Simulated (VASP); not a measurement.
# Si2Mo in VASP: single point with PBE

Aim: the single point of Si2Mo with PBE.

Program: VASP 6.6.1. These are calculated values, not measurements. Logs are shortened: lines on timing, memory, paths and dates and some standing lists are left out, and cuts for length are marked.

**1. The cell of the first run**

The cell holds a slab with vacuum, 6 atoms: a = 3.217 Å, b = 3.217 Å, c = 24.226 Å, α = 90.00°, β = 90.00°, γ = 90.00°.

**2. Single point, PBE**

INCAR reads:

```
SYSTEM = Si2Mo
  ALGO = Normal
  DIPOL = 0.5 0.5 0.378
  EDIFF = 1E-6
  ENCUT = 400
  GGA = PE
  GGA_COMPAT = .False.
  IDIPOL = 3
  ISIF = 2
  ISMEAR = 1
  LASPH = .True.
  LCHARG = .True.
  LDIPOL = .True.
  LELF = .True.
  LREAL = .False.
  LVACPOTAV = .True.
  LVHAR = .True.
  LWAVE = .False.
  NBANDS = 31
  NELM = 120
  NELMDL = -8
  PREC = Accurate
  SIGMA = 0.1
```

KPOINTS reads:

```
k-points
0
Gamma
  10 10 1
  0 0 0
```

POSCAR reads:

```
Si2Mo
1.0
    3.2165956332      0.0000000000      0.0000000000
    0.0000000000      3.2165956332      0.0000000000
    0.0000000000      0.0000000000     24.2256474026
Si Mo
4 2
Direct
    0.0000000000      0.0000000000      0.2476713997
    0.0000000000      1.0000000000      0.3513781190
    0.5000000000      0.5000000000      0.4045944457
    0.5000000000      0.5000000000      0.5126128416
    0.5000000000      0.5000000000      0.2974307374
    0.0000000000      0.0000000000      0.4567135353
```

Potentials or basis: VASP PAW PBE potentials, release 64 (Si, Mo_sv).

The run is started by

```sh
> cat potpaw_PBE.64/Si/POTCAR potpaw_PBE.64/Mo_sv/POTCAR > POTCAR
> mpirun -np 1 vasp_std > vasp.out
```

OUTCAR:

```text
SYSTEM = Si2Mo
   EDIFF = 1E-6
   ENCUT = 400
   GGA = PE
   ISIF = 2
   ISMEAR = 1
   LASPH = .True.
   LREAL = .False.
   NELM = 120
   NELMDL = -8
   PREC = Accurate

 ion  position               nearest neighbor table
   1  0.000  0.000  0.248-   2 2.51   5 2.57   5 2.57   5 2.57   5 2.57
   2  0.000  0.000  0.351-   1 2.51   6 2.55   3 2.61   3 2.61   3 2.61   3 2.61   5 2.62   5 2.62
                             5 2.62   5 2.62
   3  0.500  0.500  0.405-   5 2.60   6 2.60   6 2.60   6 2.60   6 2.60   2 2.61   2 2.61   2 2.61
                             2 2.61   4 2.62
   4  0.500  0.500  0.513-   3 2.62   6 2.65   6 2.65   6 2.65   6 2.65
   5  0.500  0.500  0.297-   1 2.57   1 2.57   1 2.57   1 2.57   3 2.60   2 2.62   2 2.62   2 2.62
                             2 2.62
   6  0.000  0.000  0.457-   2 2.55   3 2.60   3 2.60   3 2.60   3 2.60   4 2.65   4 2.65   4 2.65
                             4 2.65

  LATTYP: Found a simple tetragonal cell.
 ALAT       =     3.2165956332
 C/A-ratio  =     7.5314556647

  Lattice vectors:

 A1 = (   3.2165956332,   0.0000000000,   0.0000000000)
 A2 = (   0.0000000000,   3.2165956332,   0.0000000000)
 A3 = (   0.0000000000,   0.0000000000,  24.2256474026)

Analysis of symmetry for initial positions (statically):
=====================================================================
 Subroutine PRICEL returns:
 Original cell was already a primitive cell.

 Routine SETGRP: Setting up the symmetry group for a
 simple tetragonal supercell.

 Subroutine GETGRP returns: Found  8 space group operations
 (whereof  8 operations were pure point group operations)
 out of a pool of 16 trial point group operations.

The static configuration has the point symmetry C_4v.

Analysis of symmetry for dynamics (positions and initial velocities):
=====================================================================
 Subroutine PRICEL returns:
 Original cell was already a primitive cell.

 Routine SETGRP: Setting up the symmetry group for a
 simple tetragonal supercell.

 Subroutine GETGRP returns: Found  8 space group operations
 (whereof  8 operations were pure point group operations)
 out of a pool of 16 trial point group operations.

The dynamic configuration has the point symmetry C_4v.

 Subroutine INISYM returns: Found  8 space group operations
 (whereof  8 operations are pure point group operations),
 and found     1 'primitive' translations

----------------------------------------------------------------------------------------

                                     Primitive cell

  volume of cell :     250.6504

  direct lattice vectors                    reciprocal lattice vectors
     3.216595633  0.000000000  0.000000000     0.310887694  0.000000000  0.000000000
     0.000000000  3.216595633  0.000000000     0.000000000  0.310887694  0.000000000
     0.000000000  0.000000000 24.225647403     0.000000000  0.000000000  0.041278567

  length of vectors
     3.216595633  3.216595633 24.225647403     0.310887694  0.310887694  0.041278567

  position of ions in fractional coordinates (direct lattice)
     0.000000000  0.000000000  0.247671400
     0.000000000  0.000000000  0.351378119
     0.500000000  0.500000000  0.404594446
     0.500000000  0.500000000  0.512612842
     0.500000000  0.500000000  0.297430737
     0.000000000  0.000000000  0.456713535

  ion indices of the primitive-cell ions
   primitive index   ion index
                 1           1
                 2           2
                 3           3
                 4           4
                 5           5
                 6           6

----------------------------------------------------------------------------------------

 KPOINTS: k-points

Automatic generation of k-mesh.
 Grid dimensions read from file:
 generate k-points for:   10   10    1

 Generating k-lattice:

  Cartesian coordinates                     Fractional coordinates (reciprocal lattice)
     0.031088769  0.000000000  0.000000000     0.100000000  0.000000000  0.000000000
     0.000000000  0.031088769  0.000000000     0.000000000  0.100000000  0.000000000
     0.000000000  0.000000000  0.041278567     0.000000000  0.000000000  1.000000000

  Length of vectors
     0.031088769  0.031088769  0.041278567

  Shift w.r.t. Gamma in fractional coordinates (k-lattice)
     0.000000000  0.000000000  0.000000000

 Subroutine IBZKPT returns following result:
 ===========================================

 Found     21 irreducible k-points:

 Following reciprocal coordinates:
            Coordinates               Weight
  0.000000  0.000000  0.000000      1.000000
  0.100000  0.000000  0.000000      4.000000
  0.200000  0.000000  0.000000      4.000000
  0.300000  0.000000  0.000000      4.000000
  0.400000  0.000000  0.000000      4.000000
  0.500000  0.000000  0.000000      2.000000
[... 13 lines left out ...]
  0.500000  0.400000  0.000000      4.000000
  0.500000  0.500000  0.000000      1.000000
   k-points           NKPTS =     21   k-points in BZ     NKDIM =     21   number of bands    NBANDS=     31
   number of dos      NEDOS =    301   number of ions     NIONS =      6
   total plane-waves  NPLWV =  92160
   dimension x,y,z NGX =    24 NGY =   24 NGZ =  160
   dimension x,y,z NGXF=    48 NGYF=   48 NGZF=  320
   ions per type =               4   2
   NGX,Y,Z   is equivalent  to a cutoff of  12.40, 12.40, 10.98 a.u.
   NGXF,Y,Z  is equivalent  to a cutoff of  24.81, 24.81, 21.96 a.u.
 SYSTEM =  Si2Mo
   PREC   = accura    normal or accurate (medium, high low for compatibility)
   ISTART =      0    job   : 0-new  1-cont  2-samecut
   ICHARG =      2    charge: 1-file 2-atom 10-const
   ISPIN  =      1    spin polarized calculation?
   LNONCOLLINEAR =      F non collinear calculations
   LSORBIT =      F    spin-orbit coupling
   LASPH  =      T    aspherical Exc in radial PAW
   ENCUT  =  400.0 eV  29.40 Ry    5.42 a.u.   5.25  5.25 39.51*2*pi/ulx,y,z
   NELM   =    120;   NELMIN=  2; NELMDL= -8     # of ELM steps
   EDIFF  = 0.1E-05   stopping-criterion for ELM
   LREAL  =      F    real-space projection
   EDIFFG = 0.1E-04   stopping-criterion for IOM
   NSW    =      0    number of steps for IOM
   IBRION =     -1    ionic relax: 0-MD 1-quasi-New 2-CG
   NFREE  =      0    steps in history (QN), initial steepest desc. (CG)
   ISIF   =      2    stress and relaxation
   ISYM   =      2    0-nonsym 1-usesym 2-fastsym
   POTIM  = 0.5000    time-step for ionic-motion
   TEBEG  =    0.0;   TEEND  =   0.0 temperature during run
   PSTRESS=    0.0 pullay stress
   NELECT =      44.0000    total number of electrons
   NUPDOWN=      -1.0000    fix difference up-down
   EMIN   =  10.00;   EMAX   =-10.00  energy-range for DOS
   EFERMI =   0.00;   METHOD = LEGACY
   ISMEAR =     1;   SIGMA  =   0.10  broadening in eV -4-tet -1-fermi 0-gaus
   EFERMI_NEDOS =   21; number of points for ismear=-14 and -15
   IALGO  =     38    algorithm
   IMIX   =      4    mixing-type and parameters
     AMIX     =   0.40;   BMIX     =  1.00
     AMIX_MAG =   1.60;   BMIX_MAG =  1.00
  volume/ion in A,a.u.               =      41.78       281.91
  Fermi-wavevector in a.u.,A,eV,Ry     =   0.916649  1.732215 11.432226  0.840245
  Thomas-Fermi vector in A             =   2.041528
   LORBIT       =      0    0 simple, 1 ext, 2 COOP (PROOUT), +10 PAW based schemes
   GGA     = PE    functional components
   LHFCALC =     F    Hartree Fock is set to
   AEXX    =    0.0000 exact exchange contribution
   IVDW    =     0    specifies the selected vdW correction
   LEPSILON=     F    determine dielectric tensor
   LRPA    =     F    only Hartree local field effects (RPA)
 non-spin polarized calculation
 Methfessel and Paxton  Order N= 1 SIGMA  =   0.10
  energy-cutoff  :      400.00
  volume of cell :      250.65
 maximum number of plane-waves:      4592
 NGX is ok and might be reduce to    24
   NGX = 11   NGY = 11   NGZ = 79

 dipolmoment           0.000000      0.000000     -0.115510 electrons x Angstroem

 number of electron      44.0000007 magnetization

 dipolmoment           0.000000      0.000000      0.006564 electrons x Angstroem

 Free energy of the ion-electron system (eV)
  ---------------------------------------------------
  ext. energy  EPLUGINS =         0.00000000
  ---------------------------------------------------
  free energy    TOTEN  =       -43.54055506 eV

  energy without entropy =      -43.54225603  energy(sigma->0) =      -43.54112205

 E-fermi :   0.8623     XC(G=0):  -4.8722

 val. band max:        0.8597634888   @ k =   0.5000   0.0000   0.0000
 cond. band min:       0.8664600416   @ k =   0.5000   0.1000   0.0000
 fundamental gap:      0.0066965527
 Fermi energy:         0.8622533217

 k-point     1 :       0.0000    0.0000    0.0000
  band No.  band energies     occupation
      1     -59.6390      2.00000
      2     -59.6367      2.00000
      3     -33.7815      2.00000
      4     -33.7653      2.00000
      5     -33.7354      2.00000
      6     -33.7354      2.00000
[... 23 lines left out ...]
     30       5.1319      0.00000
     31       5.1694      0.00000

 k-point     2 :       0.1000    0.0000    0.0000
  band No.  band energies     occupation
      1     -59.6374      2.00000
      2     -59.6351      2.00000
      3     -33.7785      2.00000
      4     -33.7629      2.00000
      5     -33.7592      2.00000
      6     -33.7363      2.00000
[... 23 lines left out ...]
     30       5.1804      0.00000
     31       5.2955      0.00000

 k-point     3 :       0.2000    0.0000    0.0000
  band No.  band energies     occupation
      1     -59.6331      2.00000
      2     -59.6309      2.00000
      3     -33.8216      2.00000
      4     -33.7971      2.00000
      5     -33.7702      2.00000
      6     -33.7561      2.00000
[... 601 lines left out ...]
     30       5.3227      0.00000
     31       5.6658      0.00000

 k-point    21 :       0.5000    0.5000    0.0000
  band No.  band energies     occupation
      1     -59.6050      2.00000
      2     -59.6034      2.00000
      3     -33.9426      2.00000
      4     -33.9426      2.00000
      5     -33.9161      2.00000
      6     -33.9161      2.00000
[... 23 lines left out ...]
     30       5.1296      0.00000
     31       5.3034      0.00000

------------------------ aborting loop because EDIFF is reached ----------------------------------------

  FORCE on cell =-STRESS in cart. coord.  units (eV):
  Direction    XX          YY          ZZ          XY          YZ          ZX
  --------------------------------------------------------------------------------------
  -------------------------------------------------------------------------------------
  Total       -0.5357454     -0.5357454     -1.2527147      0.0000000      0.0000000      0.0000000
  in kB       -3.4245277     -3.4245277     -8.0074537      0.0000000      0.0000000      0.0000000
  external PRESSURE =      -4.9521697 kB  Pullay stress =       0.0000000 kB

 VOLUME and BASIS-vectors are now :
 -----------------------------------------------------------------------------
  energy-cutoff  :      400.00
  volume of cell :      250.65
      direct lattice vectors                 reciprocal lattice vectors
     3.216595633  0.000000000  0.000000000     0.310887694  0.000000000  0.000000000
     0.000000000  3.216595633  0.000000000     0.000000000  0.310887694  0.000000000
     0.000000000  0.000000000 24.225647403     0.000000000  0.000000000  0.041278567

 POSITION                                       TOTAL-FORCE (eV/Angst)
 -----------------------------------------------------------------------------------
      0.00000      0.00000      6.00000         0.000000     -0.000000      0.018385
      0.00000      0.00000      8.51236         0.000000     -0.000000      0.022321
      1.60830      1.60830      9.80156         0.000000      0.000000      0.052276
      1.60830      1.60830     12.41838         0.000000      0.000000     -0.700510
      1.60830      1.60830      7.20545         0.000000     -0.000000     -0.033559
      0.00000      0.00000     11.06418         0.000000     -0.000000      0.641087
 -----------------------------------------------------------------------------------
    total drift:                                0.000000      0.000000     -0.000435

  FREE ENERGIE OF THE ION-ELECTRON SYSTEM (eV)
  ---------------------------------------------------
  free  energy   TOTEN  =       -43.5405550631 eV

  energy  without entropy=      -43.5422560256  energy(sigma->0) =      -43.54112205

 vacuum level on the upper side and lower side of the slab         5.432         5.318
```

It took 3.1 min on 1 thread of Intel Xeon 8481C, shared host; peak memory 0.33 GiB.

Results:

```yaml
Free_energy: -43.5406 eV
Largest_force: 0.701 eV/Å
Band_gap_on_the_k_mesh: zero (bands 22 and 23 overlap by 0.85 eV)
```

Forces in eV/Å, atoms in the order of the input:
```
Si   0.000  0.000  0.018
Si   0.000  0.000  0.022
Si   0.000  0.000  0.052
Si   0.000  0.000 -0.701
Mo   0.000  0.000 -0.034
Mo   0.000  0.000  0.641
```
